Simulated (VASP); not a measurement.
Here is a VASP 6.6.1 calculation.

File INCAR:

```
SYSTEM = Pb
ALGO = Normal
DIPOL = 0.5 0.5 0.380
EDIFF = 1E-6
ENCUT = 400
GGA_COMPAT = .FALSE.
IDIPOL = 3
ISIF = 2
ISMEAR = 1
LASPH = .TRUE.
LCHARG = .FALSE.
LDIPOL = .TRUE.
LREAL = .FALSE.
LWAVE = .FALSE.
NBANDS = 28
NELM = 120
NELMDL = -8
PREC = Accurate
SIGMA = 0.1
```

The input KPOINTS:

```
k-points
0
G
  12 12 1
  0 0 0
```

File POSCAR:

```
Pb
1.0
    3.5648895438      0.0000000000      0.0000000000
   -1.7824447719      3.0872849066      0.0000000000
    0.0000000000      0.0000000000     25.2173687089
Pb
3
Direct
    0.0000000000      0.0000000000      0.2775864556
    0.6666666667      0.3333333333      0.3779188195
    0.3333333333      0.6666666667      0.4839160869
```

Potentials or basis: VASP PAW LDA potentials, release 64 (Pb_d).

The run is started by

```sh
$ cat potpaw_LDA.64/Pb_d/POTCAR > POTCAR
$ mpirun -np 1 vasp_std > vasp.out
```

Question: What does it give for the largest force?

Answer: 0.351 eV/Å.

Question: What does it give for the band gap on the k mesh?

Answer: Zero (bands 21 and 22 overlap by 3.84 eV).

Forces in eV/Å, atoms in the order of the input:
```
Pb   0.000  0.000  0.075
Pb   0.000  0.000  0.276
Pb   0.000  0.000 -0.351
```

Caveat: spin-orbit coupling is left out, which moves the levels of the heavy elements.

The LDA single point behind this (3 atoms in its input) took 2.1 min (wall time) on one MPI rank of AMD EPYC 7R13 (Zen 3). The host was shared, so the time is rough.
